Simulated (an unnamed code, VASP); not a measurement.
**HgSe: VASP beside the unnamed code**

```
Hg Se
1.0
     0.00000    2.95570    2.95570
     2.95570    0.00000    2.95570
     2.95570    2.95570    0.00000
Hg Se
1 1
Direct
  0.00000 0.00000 0.00000
  0.25000 0.25000 0.25000
```

Change from the starting cell: volume scaled by 0.92.

Alike in both runs: task electric field gradients; functional pbe exchange, pbesol correlation; k mesh 8 × 8 × 8; occupations gaussian, width 0.025 eV; no spin polarisation.

|  | VASP | unnamed code |
| --- | --- | --- |
| version | VASP 6.6.1 | unnamed code |
| potentials or method | VASP PAW PBE potentials, release 64 (Hg, Se), cutoff 400 eV | all-electron PAW datasets made for the crystal |

```tsv
	VASP	unnamed code	unnamed code less VASP
gap on the k mesh at the Fermi level (eV)	none	none	-
pressure (GPa)	12.5	12.0	-0.42
```

VASP's potentials were made for PBE, not for pbe exchange, pbesol correlation. A gap of «none» marks a metal or a gap that the smearing closes. The unnamed code ran all-electron here, and VASP with PAW potentials.

Spin-orbit coupling is off throughout.

Run times:

- unnamed code: 6.2 s of wall time on 1 thread of an Intel Xeon 6975P-C (Granite Rapids), started by `dft run input.yaml --threads 1 --pin off --max-ram 2560MiB --backend cpu --events-out ev --progress --plain --runs-dir out`.

Each time is that of a single run on a shared host, so it is rough. A time includes anything else that the run computed. The unnamed code was a development build. These times show the scale of the cost.
